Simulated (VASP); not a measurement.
# CrB3S2 (P6/mmm) in VASP: a series of runs

Runs on CrB3S2. Level: PBE. Tasks: single point, relaxation of cell and atoms.

Everything below comes from runs of VASP 6.6.1. Logs are shortened: lines on timing, memory, paths and dates and some standing lists are left out, and cuts for length are marked.

**1. The cell of the first run**

Symmetry: P6/mmm, No. 191, hexagonal system. Conventional cell: a = 4.007 Å, b = 4.007 Å, c = 7.157 Å, α = 90.00°, β = 90.00°, γ = 120.00°. Cr (site symmetry 6/mmm) has 6 B at 2.00 Å and 2 S at 2.20 Å within 2.7 Å. Within 2.7 Å of B (site symmetry mmm) lie 4 B at 2.00 Å and 2 Cr at 2.00 Å. Within 3.0 Å of S (site symmetry 6mm) lie 1 Cr at 2.20 Å and 1 S at 2.76 Å and 6 B at 2.97 Å.

The cell was generated, and may not be a known phase.

**2. Single point, PBE, collinear spin, ferromagnetic start**

File INCAR:

```
SYSTEM = CrB3S2
PREC     = Accurate       ! precision mode
ENCUT    = 520            ! plane-wave cutoff, eV
EDIFF    = 1E-7           ! SCF threshold, eV
ISMEAR   = 0              ! smearing method
SIGMA    = 0.1            ! smearing width, eV
LREAL    = .False.        ! projectors in reciprocal space
LASPH    = .True.         ! aspherical terms in the spheres
NELM     = 150            ! most SCF steps
ALGO     = Normal         ! electronic algorithm
ISIF     = 2              ! what is computed and relaxed
LWAVE    = .False.        ! write WAVECAR
LCHARG   = .False.        ! write CHGCAR
ISPIN    = 2              ! spin polarisation
MAGMOM   = 3 0 0 0 0 0    ! initial moments
LORBIT   = 11             ! projections on sites
LMAXMIX  = 4              ! l up to which the mixer works
GGA      = PE             ! functional
NBANDS   = 30             ! bands
```

File KPOINTS:

```
regular mesh
0
Gamma
  6 6 4
  0 0 0
```

File POSCAR:

```
CrB3S2
1.0
    4.0070284081      0.0000000000      0.0000000000
   -2.0035142040      3.4701883951      0.0000000000
    0.0000000000      0.0000000000      7.1565671708
Cr B S
1 3 2
Direct
    0.0000000000      0.0000000000      0.0000000000
    0.5000000000      0.0000000000      0.0000000000
    0.0000000000      0.5000000000      0.0000000000
    0.5000000000      0.5000000000      0.0000000000
    0.0000000000      0.0000000000      0.6928942135
    0.0000000000      0.0000000000      0.3071057865
```

Potentials or basis: VASP PAW PBE potentials, release 64 (Cr_pv, B, S).

Command:

```console
cat potpaw_PBE.64/Cr_pv/POTCAR potpaw_PBE.64/B/POTCAR potpaw_PBE.64/S/POTCAR > POTCAR
mpirun -np 1 vasp_std > vasp.out
```

OUTCAR:

```text
SYSTEM = CrB3S2
   PREC = Accurate
   ENCUT = 520
   EDIFF = 1E-7
   ISMEAR = 0
   LREAL = .False.
   LASPH = .True.
   NELM = 150
   ISIF = 2
   ISPIN = 2
   LORBIT = 11
   GGA = PE

 ion  position               nearest neighbor table
   1  0.000  0.000  0.000-   3 2.00   3 2.00   2 2.00   2 2.00   4 2.00   4 2.00   6 2.20   5 2.20

   2  0.500  0.000  0.000-   4 2.00   4 2.00   1 2.00   1 2.00   3 2.00   3 2.00
   3  0.000  0.500  0.000-   1 2.00   1 2.00   4 2.00   4 2.00   2 2.00   2 2.00
   4  0.500  0.500  0.000-   2 2.00   2 2.00   3 2.00   3 2.00   1 2.00   1 2.00
   5  0.000  0.000  0.693-   1 2.20   6 2.76
   6  0.000  0.000  0.307-   1 2.20   5 2.76

  LATTYP: Found a hexagonal cell.
 ALAT       =     4.0070284081
 C/A-ratio  =     1.7860036022

  Lattice vectors:

 A1 = (   4.0070284081,   0.0000000000,   0.0000000000)
 A2 = (  -2.0035142040,   3.4701883951,   0.0000000000)
 A3 = (   0.0000000000,   0.0000000000,   7.1565671708)

Analysis of symmetry for initial positions (statically):
=====================================================================
 Subroutine PRICEL returns:
 Original cell was already a primitive cell.

 Routine SETGRP: Setting up the symmetry group for a
 hexagonal supercell.

 Subroutine GETGRP returns: Found 24 space group operations
 (whereof 24 operations were pure point group operations)
 out of a pool of 24 trial point group operations.

The static configuration has the point symmetry D_6h.

Analysis of symmetry for dynamics (positions and initial velocities):
=====================================================================
 Subroutine PRICEL returns:
 Original cell was already a primitive cell.

 Routine SETGRP: Setting up the symmetry group for a
 hexagonal supercell.

 Subroutine GETGRP returns: Found 24 space group operations
 (whereof 24 operations were pure point group operations)
 out of a pool of 24 trial point group operations.

The dynamic configuration has the point symmetry D_6h.

Analysis of structural, dynamic, and magnetic symmetry:
=====================================================================
 Subroutine PRICEL returns:
 Original cell was already a primitive cell.

 Routine SETGRP: Setting up the symmetry group for a
 hexagonal supercell.

 Subroutine GETGRP returns: Found 24 space group operations
 (whereof 24 operations were pure point group operations)
 out of a pool of 24 trial point group operations.

[... 139 lines left out ...]
 maximum number of plane-waves:      2705
 NGX is ok and might be reduce to    30
   NGX = 15   NGY = 15   NGZ = 27

 number of electron      33.0000016 magnetization      -0.0002404

 number of electron      33.0000016 magnetization       0.0000703

 Free energy of the ion-electron system (eV)
  ---------------------------------------------------
  ext. energy  EPLUGINS =         0.00000000
  ---------------------------------------------------
  free energy    TOTEN  =       -34.20244867 eV

  energy without entropy =      -34.17825325  energy(sigma->0) =      -34.19035096

 E-fermi :   2.9854     XC(G=0):  -9.1910

 val. band max:        2.9828497334   @ k =   0.0000   0.0000   0.2500
 cond. band min:       3.0130605597   @ k =   0.5000   0.0000   0.5000
 fundamental gap:      0.0302108263
 Fermi energy:         2.9854082322

 spin component 1

 k-point     1 :       0.0000    0.0000    0.0000
  band No.  band energies     occupation
      1     -40.3906      1.00000
      2     -40.1030      1.00000
      3     -40.1030      1.00000
      4     -10.3162      1.00000
      5      -8.8180      1.00000
      6      -7.9208      1.00000
[... 640 lines left out ...]
     27      11.3395      0.00000
     28      11.3395      0.00000
 Fermi energy:         2.9854082322

 spin component 2

 k-point     1 :       0.0000    0.0000    0.0000
  band No.  band energies     occupation
      1     -40.3906      1.00000
      2     -40.1030      1.00000
      3     -40.1030      1.00000
      4     -10.3162      1.00000
      5      -8.8180      1.00000
      6      -7.9208      1.00000
[... 640 lines left out ...]
     27      11.3394      0.00000
     28      11.3394      0.00000
 [bands above 28 left out]

------------------------ aborting loop because EDIFF is reached ----------------------------------------

  FORCE on cell =-STRESS in cart. coord.  units (eV):
  Direction    XX          YY          ZZ          XY          YZ          ZX
  --------------------------------------------------------------------------------------
  -------------------------------------------------------------------------------------
  Total       -0.1641176     -0.1641176     -0.1068573     -0.0000000     -0.0000000      0.0000000
  in kB       -2.6423201     -2.6423201     -1.7204209     -0.0000000     -0.0000000      0.0000000
  external PRESSURE =      -2.3350204 kB  Pullay stress =       0.0000000 kB

 VOLUME and BASIS-vectors are now :
 -----------------------------------------------------------------------------
  energy-cutoff  :      520.00
  volume of cell :       99.51
      direct lattice vectors                 reciprocal lattice vectors
     4.007028408  0.000000000  0.000000000     0.249561495  0.144084396  0.000000000
    -2.003514204  3.470188395  0.000000000     0.000000000  0.288168793  0.000000000
     0.000000000  0.000000000  7.156567171     0.000000000  0.000000000  0.139731798

 POSITION                                       TOTAL-FORCE (eV/Angst)
 -----------------------------------------------------------------------------------
      0.00000      0.00000      0.00000        -0.000000      0.000000      0.000000
      2.00351      0.00000      0.00000        -0.000000      0.000000      0.000000
     -1.00176      1.73509      0.00000        -0.000000      0.000000      0.000000
      1.00176      1.73509      0.00000        -0.000000      0.000000      0.000000
      0.00000      0.00000      4.95874         0.000000     -0.000000      0.038246
      0.00000      0.00000      2.19782        -0.000000      0.000000     -0.038246
 -----------------------------------------------------------------------------------
    total drift:                               -0.000000     -0.000000      0.000000

  FREE ENERGIE OF THE ION-ELECTRON SYSTEM (eV)
  ---------------------------------------------------
  free  energy   TOTEN  =       -34.2024486656 eV

  energy  without entropy=      -34.1782532459  energy(sigma->0) =      -34.19035096

 total charge

# of ion       s       p       d       tot
------------------------------------------
    1        0.462   6.679   4.546  11.687
    2        0.717   1.014   0.000   1.731
    3        0.717   1.014   0.000   1.731
    4        0.717   1.014   0.000   1.731
    5        1.396   2.180   0.000   3.575
    6        1.396   2.180   0.000   3.575
--------------------------------------------------
tot          5.403  14.082   4.546  24.031

 magnetization (x)

# of ion       s       p       d       tot
------------------------------------------
    1        0.000   0.000  -0.000  -0.000
    2        0.000   0.000   0.000   0.000
    3        0.000   0.000   0.000   0.000
    4        0.000   0.000   0.000   0.000
    5        0.000   0.000   0.000   0.000
    6        0.000   0.000   0.000   0.000
--------------------------------------------------
tot          0.000   0.000  -0.000   0.000
```

stdout:

```text
POSCAR found type information on POSCAR CrB S
 POSCAR found :  3 types and       6 ions
 scaLAPACK will be used
 LDA part: xc-table for (Slater+PW92), standard interpolation
 POSCAR, INCAR and KPOINTS ok, starting setup
 FFT: planning ... GRIDC
 FFT: planning ... GRID_SOFT
 FFT: planning ... GRID
 WAVECAR not read
 entering main loop
```

Wall time 3.8 min (1 thread of Intel Xeon Platinum 8259CL at 2.50GHz (Skylake/Cascade Lake), shared host); peak memory 0.3 GiB.

Results:

- Free energy: -34.2024 eV
- Pressure: -0.2 GPa
- Largest force: 0.038 eV/Å
- Net moment: 0.00 μB per cell
- Valence electrons inside the program's atomic spheres: Cr 11.69; B 1.73; S 3.58

Forces on the atoms (eV/Å):
```
Cr   0.000  0.000  0.000
B    0.000  0.000  0.000
B    0.000  0.000  0.000
B    0.000  0.000  0.000
S    0.000  0.000  0.038
S    0.000  0.000 -0.038
```

Stress tensor (GPa, compression positive):
```
-0.26  0.00  0.00
 0.00 -0.26  0.00
 0.00  0.00 -0.17
```

Levels at points of the mesh, in eV from the Fermi level:
Spin up:
```csv
k point,band 12,band 13,band 14,band 15,band 16,band 17,band 18,band 19,band 20,band 21
"(0.00, 0.00, 0.00)",-2.81,-2.81,-2.10,-2.10,-0.22,-0.22,1.17,1.17,1.26,2.43
"(0.50, 0.00, 0.00)",-2.88,-2.67,-2.43,-1.05,-0.63,0.25,0.97,1.36,1.81,2.83
"(0.00, 0.00, 0.50)",-2.73,-2.49,-2.30,-2.30,-0.48,0.35,0.35,0.67,0.67,3.83
"(0.50, 0.00, 0.50)",-2.88,-2.86,-2.38,-1.55,-0.67,0.03,0.41,1.23,1.39,2.73
```
Spin down:
| k point | band 12 | band 13 | band 14 | band 15 | band 16 | band 17 | band 18 | band 19 | band 20 | band 21 |
| --- | --- | --- | --- | --- | --- | --- | --- | --- | --- | --- |
| (0.00, 0.00, 0.00) | -2.81 | -2.81 | -2.10 | -2.10 | -0.22 | -0.22 | 1.17 | 1.17 | 1.26 | 2.43 |
| (0.50, 0.00, 0.00) | -2.88 | -2.67 | -2.43 | -1.05 | -0.63 | 0.25 | 0.97 | 1.36 | 1.81 | 2.83 |
| (0.00, 0.00, 0.50) | -2.73 | -2.49 | -2.30 | -2.30 | -0.48 | 0.35 | 0.35 | 0.67 | 0.67 | 3.83 |
| (0.50, 0.00, 0.50) | -2.88 | -2.86 | -2.38 | -1.55 | -0.67 | 0.03 | 0.41 | 1.23 | 1.39 | 2.73 |

Caveat: the moments typed at the start vanished in this run. With open d or f shells a metallic result of PBE can be an artefact of self-interaction; +U or a hybrid may open a gap.

**3. Relaxation of cell and atoms, PBE**

File INCAR:

```
SYSTEM = CrB3S2
PREC = Accurate ; ENCUT = 600
EDIFF = 1E-6 ; ISMEAR = 0
SIGMA = 0.1 ; LREAL = .False.
LASPH = .True. ; NELM = 100
ALGO = Normal ; ISIF = 3
LWAVE = .False. ; LCHARG = .False.
GGA = PE ; IBRION = 2
NSW = 100 ; EDIFFG = -0.01
```

File KPOINTS:

```
Automatic mesh
0
Gamma
  12 12 6
  0 0 0
```

POSCAR is that of step 2.

Potentials or basis: VASP PAW PBE potentials, release 64 (Cr_pv, B, S).

Command:

```console
cat potpaw_PBE.64/Cr_pv/POTCAR potpaw_PBE.64/B/POTCAR potpaw_PBE.64/S/POTCAR > POTCAR
mpirun -np 1 vasp_std > vasp.out
```

Run time: 24 min. Hardware: 1 thread of Intel Xeon Platinum 8259CL at 2.50GHz (Skylake/Cascade Lake), shared host; peak memory 0.39 GiB.

It converged, with:

```yaml
Free_energy: -34.2551 eV
Relaxed_volume: 16.83 Å³/atom
Relaxed_cell: a = 4.002 Å, b = 4.002 Å, c = 7.282 Å, α = 90.00°, β = 90.00°, γ = 120.00°
Space_group_after_relaxing_to_0.1_Å: P6/mmm (No. 191)
Energy_gained_by_relaxing: 0.6 meV/atom
Ionic_steps: 15
Pressure_after_relaxing: 0.0 GPa
Largest_force_after_relaxing: 0.004 eV/Å
Band_gap_on_the_k_mesh: zero (an odd number of electrons rules out a gap without spin polarisation)
```

Forces in eV/Å, atoms in the order of the input:
```
Cr   0.000  0.000  0.000
B    0.000  0.000  0.000
B    0.000  0.000  0.000
B    0.000  0.000  0.000
S    0.000  0.000 -0.004
S    0.000  0.000  0.004
```

Step by step:
```tsv
step	energy change (eV)	largest force (eV/Å)	pressure (GPa)	volume (Å³)
1	0.0000	0.0930	-0.39	99.51
2	-0.0006	0.0025	0.34	98.93
3	-0.0008	0.0293	0.12	99.12
4	-0.0011	0.0409	0.13	99.20
5	-0.0016	0.0761	0.11	99.44
6	-0.0018	0.0721	0.11	99.49
7	-0.0022	0.0604	0.08	99.64
8	-0.0029	0.0346	0.05	99.93
9	-0.0034	0.0205	-0.01	100.52
10	-0.0037	0.0110	-0.04	100.74
11	-0.0038	0.0032	-0.07	100.93
12	-0.0039	0.0119	-0.10	101.32
13	-0.0039	0.0079	-0.10	101.21
14	-0.0039	0.0026	-0.09	101.07
15	-0.0039	0.0035	0.02	100.98
```

Final structure:
```yaml
crystal:
  lattice:
    - [4.00165, 0.00000, 0.00000]
    - [-2.00083, 3.46553, 0.00000]
    - [0.00000, 0.00000, 7.28160]
  atoms:
    - { symbol: Cr, position: [0.00000, 0.00000, 0.00000] }
    - { symbol: B, position: [0.50000, 0.00000, 0.00000] }
    - { symbol: B, position: [0.00000, 0.50000, 0.00000] }
    - { symbol: B, position: [0.50000, 0.50000, 0.00000] }
    - { symbol: S, position: [0.00000, 0.00000, 0.69951] }
    - { symbol: S, position: [0.00000, 0.00000, 0.30049] }
```

Levels at points of the mesh, in eV from the Fermi level:
| k point | band 13 | band 14 | band 15 | band 16 | band 17 | band 18 | band 19 | band 20 |
| --- | --- | --- | --- | --- | --- | --- | --- | --- |
| (0.00, 0.00, 0.00) | -2.81 | -2.15 | -2.15 | -0.11 | -0.11 | 1.06 | 1.14 | 1.14 |
| (0.50, 0.00, 0.00) | -2.72 | -2.32 | -1.27 | -0.52 | 0.20 | 0.95 | 1.38 | 1.72 |
| (0.00, 0.00, 0.50) | -2.70 | -2.29 | -2.29 | -0.42 | 0.31 | 0.31 | 0.76 | 0.76 |
| (0.50, 0.00, 0.50) | -2.86 | -2.59 | -1.63 | -0.56 | -0.02 | 0.50 | 1.24 | 1.41 |

Caveat: this functional lacks dispersion, which binds layers or chains, so the pressure and a relaxed spacing across them are unreliable; an odd number of electrons without spin polarisation forces a metal; a magnetic or distorted state may lie lower; the run has no spin polarisation. With open d or f shells a metallic result of PBE can be an artefact of self-interaction; +U or a hybrid may open a gap.

The gap in the log of VASP goes by the Fermi energy; the results here count the filled bands.